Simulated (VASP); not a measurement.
# LiZn2As2 (P-3m1) in VASP: single point with PBE

Aim: the single point of LiZn2As2 with PBE.

All numbers are computed with VASP 6.6.1; they aren't measurements. Logs are shortened: lines on timing, memory, paths and dates and some standing lists are left out, and cuts for length are marked.

## 1. The cell of the first run

Symmetry: P-3m1, No. 164, trigonal system. Conventional cell: a = 4.017 Å, b = 4.017 Å, c = 6.742 Å, α = 90.00°, β = 90.00°, γ = 120.00°. Within 3.8 Å of Li (site symmetry -3m) lie 6 As at 2.90 Å and 6 Zn at 3.40 Å. Within 3.2 Å of Zn (site symmetry 3m) lie 4 As at 2.44 to 2.52 Å and 3 Zn at 2.92 Å. Within 3.2 Å of As (site symmetry 3m) lie 4 Zn at 2.44 to 2.52 Å and 3 Li at 2.90 Å.

## 2. Single point, PBE

The input, INCAR:

```
SYSTEM = LiZn2As2
PREC     = Accurate       ! precision mode
ENCUT    = 520            ! plane-wave cutoff, eV
EDIFF    = 1E-6           ! SCF threshold, eV
ISMEAR   = 0              ! smearing method
SIGMA    = 0.1            ! smearing width, eV
LREAL    = .False.        ! projectors in reciprocal space
LASPH    = .True.         ! aspherical terms in the spheres
NELM     = 100            ! most SCF steps
ALGO     = Fast           ! electronic algorithm
ISIF     = 2              ! what is computed and relaxed
LWAVE    = .False.        ! write WAVECAR
LCHARG   = .False.        ! write CHGCAR
GGA      = PE             ! functional
NBANDS   = 26             ! bands
```

The input, KPOINTS:

```
Automatic mesh
0
Gamma
  6 6 4
  0 0 0
```

The input, POSCAR:

```
LiZn2As2
1.0
    4.0167221947      0.0000000000      0.0000000000
   -2.0083610974      3.4785834606      0.0000000000
    0.0000000000      0.0000000000      6.7417240831
Li Zn As
1 2 2
Direct
    0.0000000000      0.0000000000      0.0000000000
    0.3333333333      0.6666666667      0.6315368027
    0.6666666667      0.3333333333      0.3684631973
    0.3333333333      0.6666666667      0.2578392114
    0.6666666667      0.3333333333      0.7421607886
```

Potentials or basis: VASP PAW PBE potentials, release 64 (Li_sv, Zn, As).

On the command line:

```console
cat potpaw_PBE.64/Li_sv/POTCAR potpaw_PBE.64/Zn/POTCAR potpaw_PBE.64/As/POTCAR > POTCAR
mpirun -np 1 vasp_std > vasp.out
```

OUTCAR:

```text
SYSTEM = LiZn2As2
   PREC = Accurate
   ENCUT = 520
   EDIFF = 1E-6
   ISMEAR = 0
   LREAL = .False.
   LASPH = .True.
   NELM = 100
   ISIF = 2
   GGA = PE

 ion  position               nearest neighbor table
   1  0.000  0.000  0.000-
   2  0.333  0.667  0.632-   5 2.44   5 2.44   5 2.44   4 2.52   3 2.92   3 2.92   3 2.92
   3  0.667  0.333  0.368-   4 2.44   4 2.44   4 2.44   5 2.52   2 2.92   2 2.92   2 2.92
   4  0.333  0.667  0.258-   3 2.44   3 2.44   3 2.44   2 2.52
   5  0.667  0.333  0.742-   2 2.44   2 2.44   2 2.44   3 2.52

  LATTYP: Found a hexagonal cell.
 ALAT       =     4.0167221947
 C/A-ratio  =     1.6784143280

  Lattice vectors:

 A1 = (   4.0167221947,   0.0000000000,   0.0000000000)
 A2 = (  -2.0083610974,   3.4785834606,   0.0000000000)
 A3 = (   0.0000000000,   0.0000000000,   6.7417240831)

Analysis of symmetry for initial positions (statically):
=====================================================================
 Subroutine PRICEL returns:
 Original cell was already a primitive cell.

 Routine SETGRP: Setting up the symmetry group for a
 hexagonal supercell.

 Subroutine GETGRP returns: Found 12 space group operations
 (whereof 12 operations were pure point group operations)
 out of a pool of 24 trial point group operations.

The static configuration has the point symmetry D_3d.

Analysis of symmetry for dynamics (positions and initial velocities):
=====================================================================
 Subroutine PRICEL returns:
 Original cell was already a primitive cell.

 Routine SETGRP: Setting up the symmetry group for a
 hexagonal supercell.

 Subroutine GETGRP returns: Found 12 space group operations
 (whereof 12 operations were pure point group operations)
 out of a pool of 24 trial point group operations.

The dynamic configuration has the point symmetry D_3d.

 Subroutine INISYM returns: Found 12 space group operations
 (whereof 12 operations are pure point group operations),
 and found     1 'primitive' translations

----------------------------------------------------------------------------------------

                                     Primitive cell

  volume of cell :      94.1988

  direct lattice vectors                    reciprocal lattice vectors
     4.016722195  0.000000000  0.000000000     0.248959214  0.143736669  0.000000000
    -2.008361097  3.478583461  0.000000000     0.000000000  0.287473338  0.000000000
     0.000000000  0.000000000  6.741724083     0.000000000  0.000000000  0.148330010

  length of vectors
     4.016722195  4.016722195  6.741724083     0.287473338  0.287473338  0.148330010

  position of ions in fractional coordinates (direct lattice)
     0.000000000  0.000000000  0.000000000
     0.333333333  0.666666667  0.631536803
     0.666666667  0.333333333  0.368463197
     0.333333333  0.666666667  0.257839211
     0.666666667  0.333333333  0.742160789

  ion indices of the primitive-cell ions
   primitive index   ion index
                 1           1
                 2           2
                 3           3
                 4           4
                 5           5

----------------------------------------------------------------------------------------

 KPOINTS: Automatic mesh

Automatic generation of k-mesh.
 Grid dimensions read from file:
 generate k-points for:    6    6    4

 Generating k-lattice:

  Cartesian coordinates                     Fractional coordinates (reciprocal lattice)
     0.041493202  0.023956112  0.000000000     0.166666667 -0.000000000  0.000000000
     0.000000000  0.047912223  0.000000000     0.000000000  0.166666667  0.000000000
     0.000000000  0.000000000  0.037082502     0.000000000  0.000000000  0.250000000

  Length of vectors
     0.047912223  0.047912223  0.037082502

  Shift w.r.t. Gamma in fractional coordinates (k-lattice)
     0.000000000  0.000000000  0.000000000

 Subroutine IBZKPT returns following result:
 ===========================================

 Found     24 irreducible k-points:

 Following reciprocal coordinates:
            Coordinates               Weight
  0.000000  0.000000  0.000000      1.000000
  0.166667  0.000000  0.000000      6.000000
  0.333333  0.000000  0.000000      6.000000
  0.500000  0.000000  0.000000      3.000000
  0.166667  0.166667  0.000000      6.000000
  0.333333  0.166667  0.000000     12.000000
[... 16 lines left out ...]
  0.333333  0.166667  0.500000     12.000000
  0.333333  0.333333  0.500000      2.000000
   k-points           NKPTS =     24   k-points in BZ     NKDIM =     24   number of bands    NBANDS=     26
   number of dos      NEDOS =    301   number of ions     NIONS =      5
   total plane-waves  NPLWV =  45000
   dimension x,y,z NGX =    30 NGY =   30 NGZ =   50
   dimension x,y,z NGXF=    60 NGYF=   60 NGZF=  100
   ions per type =               1   2   2
   NGX,Y,Z   is equivalent  to a cutoff of  12.42, 12.42, 12.33 a.u.
   NGXF,Y,Z  is equivalent  to a cutoff of  24.83, 24.83, 24.66 a.u.
 SYSTEM =  LiZn2As2
   PREC   = accura    normal or accurate (medium, high low for compatibility)
   ISTART =      0    job   : 0-new  1-cont  2-samecut
   ICHARG =      2    charge: 1-file 2-atom 10-const
   ISPIN  =      1    spin polarized calculation?
   LNONCOLLINEAR =      F non collinear calculations
   LSORBIT =      F    spin-orbit coupling
   LASPH  =      T    aspherical Exc in radial PAW
   ENCUT  =  520.0 eV  38.22 Ry    6.18 a.u.   7.47  7.47 12.54*2*pi/ulx,y,z
   NELM   =    100;   NELMIN=  2; NELMDL= -5     # of ELM steps
   EDIFF  = 0.1E-05   stopping-criterion for ELM
   LREAL  =      F    real-space projection
   EDIFFG = 0.1E-04   stopping-criterion for IOM
   NSW    =      0    number of steps for IOM
   IBRION =     -1    ionic relax: 0-MD 1-quasi-New 2-CG
   NFREE  =      0    steps in history (QN), initial steepest desc. (CG)
   ISIF   =      2    stress and relaxation
   ISYM   =      2    0-nonsym 1-usesym 2-fastsym
   POTIM  = 0.5000    time-step for ionic-motion
   TEBEG  =    0.0;   TEEND  =   0.0 temperature during run
   PSTRESS=    0.0 pullay stress
   NELECT =      37.0000    total number of electrons
   NUPDOWN=      -1.0000    fix difference up-down
   EMIN   =  10.00;   EMAX   =-10.00  energy-range for DOS
   EFERMI =   0.00;   METHOD = LEGACY
   ISMEAR =     0;   SIGMA  =   0.10  broadening in eV -4-tet -1-fermi 0-gaus
   EFERMI_NEDOS =   21; number of points for ismear=-14 and -15
   IALGO  =     68    algorithm
   IMIX   =      4    mixing-type and parameters
     AMIX     =   0.40;   BMIX     =  1.00
     AMIX_MAG =   1.60;   BMIX_MAG =  1.00
  volume/ion in A,a.u.               =      18.84       127.14
  Fermi-wavevector in a.u.,A,eV,Ry     =   1.198930  2.265648 19.557451  1.437432
  Thomas-Fermi vector in A             =   2.334806
   LORBIT       =      0    0 simple, 1 ext, 2 COOP (PROOUT), +10 PAW based schemes
   GGA     = PE    functional components
   LHFCALC =     F    Hartree Fock is set to
   AEXX    =    0.0000 exact exchange contribution
   IVDW    =     0    specifies the selected vdW correction
   LEPSILON=     F    determine dielectric tensor
   LRPA    =     F    only Hartree local field effects (RPA)
 non-spin polarized calculation
 RMM-DIIS sequential band-by-band and
 Gauss-broadening in eV      SIGMA  =   0.10
  energy-cutoff  :      520.00
  volume of cell :       94.20
 maximum number of plane-waves:      2569
 NGX is ok and might be reduce to    30
   NGX = 15   NGY = 15   NGZ = 25

 number of electron      37.0000026 magnetization

 Free energy of the ion-electron system (eV)
  ---------------------------------------------------
  ext. energy  EPLUGINS =         0.00000000
  ---------------------------------------------------
  free energy    TOTEN  =       -14.73064973 eV

  energy without entropy =      -14.72036220  energy(sigma->0) =      -14.72550597

 E-fermi :   2.6049     XC(G=0):  -9.6878

 val. band max:        2.5735088483   @ k =   0.0000   0.0000   0.5000
 cond. band min:       2.6483566669   @ k =   0.1667   0.1667   0.2500
 fundamental gap:      0.0748478185
 Fermi energy:         2.6048670100

 k-point     1 :       0.0000    0.0000    0.0000
  band No.  band energies     occupation
      1     -43.6647      2.00000
      2      -9.3597      2.00000
      3      -8.1597      2.00000
      4      -4.5710      2.00000
      5      -4.5710      2.00000
      6      -4.4945      2.00000
[... 18 lines left out ...]
     25       8.5348      0.00000
     26       8.5349      0.00000

 k-point     2 :       0.1667    0.0000    0.0000
  band No.  band energies     occupation
      1     -43.6645      2.00000
      2      -9.1357      2.00000
      3      -8.0233      2.00000
      4      -4.5808      2.00000
      5      -4.5295      2.00000
      6      -4.4907      2.00000
[... 18 lines left out ...]
     25       8.5964      0.00000
     26       9.0281      0.00000

 k-point     3 :       0.3333    0.0000    0.0000
  band No.  band energies     occupation
      1     -43.6644      2.00000
      2      -8.5745      2.00000
      3      -7.7653      2.00000
      4      -4.5416      2.00000
      5      -4.4356      2.00000
      6      -4.4300      2.00000
[... 18 lines left out ...]
     25       9.8350      0.00000
     26      10.3944      0.00000

 k-point     4 :       0.5000    0.0000    0.0000
  band No.  band energies     occupation
      1     -43.6642      2.00000
      2      -8.1638      2.00000
      3      -7.7012      2.00000
      4      -4.4642      2.00000
      5      -4.4011      2.00000
      6      -4.3838      2.00000
[... 18 lines left out ...]
     25       9.5960      0.00000
     26      10.5267      0.00000
[... 496 lines left out ...]
      1     -43.6644      2.00000
      2      -8.5828      2.00000
      3      -8.0181      2.00000
      4      -4.5650      2.00000
      5      -4.5324      2.00000
      6      -4.4383      2.00000
[... 18 lines left out ...]
     25       8.6808      0.00000
     26       9.3594      0.00000

 k-point    23 :       0.3333    0.1667    0.5000
  band No.  band energies     occupation
      1     -43.6642      2.00000
      2      -8.0750      2.00000
      3      -7.7855      2.00000
      4      -4.4863      2.00000
      5      -4.4381      2.00000
      6      -4.3928      2.00000
[... 18 lines left out ...]
     25       9.2823      0.00000
     26      10.4235      0.00000

 k-point    24 :       0.3333    0.3333    0.5000
  band No.  band energies     occupation
      1     -43.6642      2.00000
      2      -7.7997      2.00000
      3      -7.7997      2.00000
      4      -4.4063      2.00000
      5      -4.4028      2.00000
      6      -4.4028      2.00000
[... 18 lines left out ...]
     25       9.7200      0.00000
     26      10.2134      0.00000

------------------------ aborting loop because EDIFF is reached ----------------------------------------

  FORCE on cell =-STRESS in cart. coord.  units (eV):
  Direction    XX          YY          ZZ          XY          YZ          ZX
  --------------------------------------------------------------------------------------
  -------------------------------------------------------------------------------------
  Total        2.5673507      2.5673507      2.1231845     -0.0000000      0.0000000     -0.0000000
  in kB       43.6667208     43.6667208     36.1121316     -0.0000000      0.0000000     -0.0000000
  external PRESSURE =      41.1485244 kB  Pullay stress =       0.0000000 kB

 VOLUME and BASIS-vectors are now :
 -----------------------------------------------------------------------------
  energy-cutoff  :      520.00
  volume of cell :       94.20
      direct lattice vectors                 reciprocal lattice vectors
     4.016722195  0.000000000  0.000000000     0.248959214  0.143736669  0.000000000
    -2.008361097  3.478583461  0.000000000     0.000000000  0.287473338  0.000000000
     0.000000000  0.000000000  6.741724083     0.000000000  0.000000000  0.148330010

 POSITION                                       TOTAL-FORCE (eV/Angst)
 -----------------------------------------------------------------------------------
      0.00000      0.00000      0.00000         0.000000      0.000000      0.000000
     -0.00000      2.31906      4.25765         0.000000      0.000000      0.086972
      2.00836      1.15953      2.48408        -0.000000     -0.000000     -0.086972
     -0.00000      2.31906      1.73828         0.000000     -0.000000     -0.947429
      2.00836      1.15953      5.00344        -0.000000      0.000000      0.947429
 -----------------------------------------------------------------------------------
    total drift:                               -0.000000      0.000000     -0.000000

  FREE ENERGIE OF THE ION-ELECTRON SYSTEM (eV)
  ---------------------------------------------------
  free  energy   TOTEN  =       -14.7306497314 eV

  energy  without entropy=      -14.7203622006  energy(sigma->0) =      -14.72550597
```

Run time: 2.1 min. Hardware: 1 thread of Intel Xeon Platinum 8488C (Sapphire Rapids), shared host; peak memory 0.23 GiB.

Results:

```yaml
Free_energy: -14.7306 eV
Largest_force: 0.947 eV/Å
```

Forces in eV/Å, atoms in the order of the input:
```
Li   0.000  0.000  0.000
Zn   0.000  0.000  0.087
Zn   0.000  0.000 -0.087
As   0.000  0.000 -0.947
As   0.000  0.000  0.947
```

Levels at points of the mesh, in eV from the Fermi level:
| k point | band 17 | band 18 | band 19 | band 20 | band 21 | band 22 |
| --- | --- | --- | --- | --- | --- | --- |
| (0.00, 0.00, 0.00) | 0.81 | 0.96 | 0.96 | 1.79 | 2.50 | 5.03 |
| (0.50, 0.00, 0.00) | -1.98 | -1.10 | -0.13 | 2.23 | 3.27 | 4.60 |
| (0.00, 0.00, 0.50) | -0.03 | 0.81 | 0.81 | 2.08 | 2.87 | 4.89 |
| (0.50, 0.00, 0.50) | -1.52 | -0.62 | -0.60 | 2.48 | 2.78 | 3.02 |

Caveat: the cutoff is under 1.25 times the usual one of these potentials, so pressure, stress and relaxed cells hold a basis-set (Pulay) error.
